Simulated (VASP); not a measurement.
Set up this calculation in VASP 6.6.1, as the native input.

- Task: single point
- Functional: HSE06
- Potentials or basis: VASP PAW PBE potentials, release 64 (Hf_pv, O)
- Cutoff: 520 eV
- k mesh: 6 × 6 × 6
- Occupations: gaussian, width 0.01 eV
- Spin: no spin polarisation
- Dipole correction: no
- Grid for exact exchange (PRECFOCK): Normal
- Further INCAR settings: ALGO = Normal; EDIFF = 1e-06; NBANDS = 18
- Share of exact exchange: 0.25
- Screening parameter: 0.2079 1/Å

The system is HfO2.

```
Hf O
1.0
     0.00000    2.52918    2.52918
     2.52918    0.00000    2.52918
     2.52918    2.52918    0.00000
Hf O
1 2
Cartesian
  0.0000 0.0000 0.0000
  1.2646 1.2646 1.2646
  3.7938 3.7938 3.7938
```

These files were run (other wordings do the same):

POSCAR

```
HfO2
1.0
    0.0000000000      2.5291823194      2.5291823194
    2.5291823194      0.0000000000      2.5291823194
    2.5291823194      2.5291823194      0.0000000000
Hf O
1 2
Direct
    0.0000000000      0.0000000000      0.0000000000
    0.2500000000      0.2500000000      0.2500000000
    0.7500000000      0.7500000000      0.7500000000
```

INCAR.step1

```
  PREC = Accurate
  ENCUT = 520
  EDIFF = 1E-5
  ISMEAR = 0
  SIGMA = 0.01
  LREAL = F
  LASPH = T
  NELM = 120
  ALGO = Normal
  ISIF = 2
  LWAVE = T
  NBANDS = 18
  GGA = PE
  GGA_COMPAT = F
```

INCAR.step2

```
  PREC = Accurate
  ENCUT = 520
  EDIFF = 1E-6
  ISMEAR = 0
  SIGMA = 0.01
  LREAL = F
  LASPH = T
  NELM = 120
  ALGO = Normal
  ISIF = 2
  LWAVE = F
  LCHARG = T
  GGA = PE
  LHFCALC = T
  HFSCREEN = 0.2079
  PRECFOCK = Normal
  LELF = T
  LVHAR = T
  NBANDS = 18
  ISTART = 1
  GGA_COMPAT = F
```

KPOINTS

```
regular mesh
0
Gamma
  6 6 6
```

Potentials or basis: VASP PAW PBE potentials, release 64 (Hf_pv, O).

Command:

```console
$ cat potpaw_PBE.64/Hf_pv/POTCAR potpaw_PBE.64/O/POTCAR > POTCAR
$ cp INCAR.step1 INCAR
$ mpirun -np 1 vasp_std > vasp.out
$ cp INCAR.step2 INCAR
$ mpirun -np 1 vasp_std > vasp.out
```

It gave:

```json
{
  "Pressure": "-5.3 GPa",
  "Band gap on the k mesh": "5.36 eV"
}
```

Caveat: the cell stands under tension; the PAW data sets were made with another functional, which shifts forces and pressure a little; spin-orbit coupling is left out, which moves the levels of the heavy elements.

Wall time 49 min on 1 thread of AMD EPYC 7R43 64-Core Processor (Zen 3), on a shared host, peak memory 0.24 GiB.
